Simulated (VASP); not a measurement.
A run of VASP 6.6.1 is set up as follows.

Contents of INCAR:

```
PREC = Accurate
ENCUT = 400
EDIFF = 1E-6
ISMEAR = -1
SIGMA = 0.0758
LREAL = Auto
LASPH = True
NELM = 120
ALGO = Normal
ISIF = 2
LWAVE = False
LCHARG = False
GGA = PE
IVDW = 12
NBANDS = 70
ISYM = -1
GGA_COMPAT = False
```

Contents of KPOINTS:

```
explicit points
1
Reciprocal
  0.25000000   0.25000000   0.25000000 1
```

Contents of POSCAR:

```
Hf2Se3S3
1.0
    7.3673110000     -0.0439010000     -0.0180960000
   -0.0439010000      7.5102110000     -0.0415870000
   -0.0180960000     -0.0415870000      7.3739650000
Hf Se S
4 6 6
Direct
    0.0451884446      0.6342042480      0.9817707817
    0.4834207828      0.7112482904      0.5331973592
    0.4403812240      0.8487822419      0.0134309623
    0.8763039705      0.2390972488      0.2236556498
    0.6175777284      0.1630327513      0.9576089295
    0.1181340442      0.2930852637     -0.0237341389
    0.6098623416      0.9618204543      0.3320987144
    0.7508900468      0.7798764822      0.7994111485
    0.4924329836      0.3968400690      0.3860665809
   -0.0054239508      0.1609762312      0.5513400683
    0.2824973058      0.6416659434      0.2506483327
    0.2369720087      0.8488691638      0.7699094269
    0.5178049380      0.5268292050      0.8444787091
    0.2552367294      0.3275778125      0.5978873974
    0.7978347205      0.5474530625      0.2075473029
    0.1021481717      0.9108717691      0.1956325935
```

Potentials or basis: VASP PAW PBE potentials, release 64 (Hf_pv, Se, S).

Command:

```console
$ cat potpaw_PBE.64/Hf_pv/POTCAR potpaw_PBE.64/Se/POTCAR potpaw_PBE.64/S/POTCAR > POTCAR
$ mpirun -np 1 vasp_std > vasp.out
```

**Question.** Estimate the pressure.

**Answer.** -3.9 GPa.

**Question.** Estimate the dispersion energy per atom.

**Answer.** -0.311 eV.

**Question.** Estimate the largest force.

**Answer.** 1.834 eV/Å.

Stress tensor (GPa, compression positive):
```
-5.11 -0.99  1.75
-0.99 -2.88  0.49
 1.75  0.49 -3.77
```

Caveat: the atoms stand as in a frame of molecular dynamics.

Timing: the PBE+D3(BJ) single point behind this (16 atoms in its input) took 1.7 min (wall time) on one MPI rank of Intel Xeon 8259CL. The host was shared with other jobs.
